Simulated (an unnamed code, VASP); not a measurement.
**Sr2AgMoO6 in VASP and in the unnamed code**

```
CELL_PARAMETERS angstrom
0.00000 5.71613 0.00000
5.71613 0.00000 0.00000
2.85807 2.85807 -4.08563
ATOMIC_POSITIONS crystal
Sr 0.75000 0.25000 0.50000
Sr 0.25000 0.75000 0.50000
Ag 0.00000 0.00000 0.00000
Mo 0.50000 0.50000 0.00000
O 0.26114 0.26114 0.47772
O 0.73886 0.73886 0.52228
O 0.29333 0.22558 0.00000
O 0.22558 0.70667 0.00000
O 0.70667 0.77442 0.00000
O 0.77442 0.29333 0.00000
```

Alike in both runs: task single point; functional PBE; k mesh 8 × 8 × 8; no spin polarisation.

|  | VASP | unnamed code |
| --- | --- | --- |
| version | VASP 6.6.1 | unnamed code |
| potentials or method | VASP PAW PBE potentials, release 64 (Sr_sv, Ag, Mo_sv, O) | PAW plane waves |
| plane-wave cutoff (eV) | 520 | 420 |
| occupations | methfessel-paxton of order 1, width 0.0674 eV | cold, width 0.0674 eV |
| valence electrons in the cell | 81 | 89 |

```csv
,VASP,unnamed code,unnamed code less VASP
gap on the k mesh at the Fermi level (eV),none,none,-
pressure (GPa),2.3,2.0,-0.31
"traceless stress, the component that is largest in VASP (GPa)",0.13,0.12,-0.012
rms of the force components (eV/Å),0.842,0.864,+0.0226
```

Atom by atom the forces differ by 0.023 eV/Å (rms over components). A gap of «none» marks a metal or a gap that the smearing closes. VASP's potentials hold 81 valence electrons a cell and the unnamed code's 89, so a difference there can come from the potentials and not from the codes.

Cost of the runs:

|  | VASP | unnamed code |
| --- | --- | --- |
| wall time | not given | 37 s |
| run on | 1 core | 1 thread |
| processor | Intel Xeon Platinum 8259CL (Skylake/Cascade Lake) | Arm Neoverse V1 |
| launch command | `mpirun -np 1 vasp_std > vasp.out` | `dft run input.yaml --threads 1 --pin off --max-ram 2560MiB --backend cpu --events-out ev --progress --plain --runs-dir out` |

Each run was timed once on a host shared with other jobs, which can slow it. A run may also have computed things that aren't shown. The unnamed code was a development build.
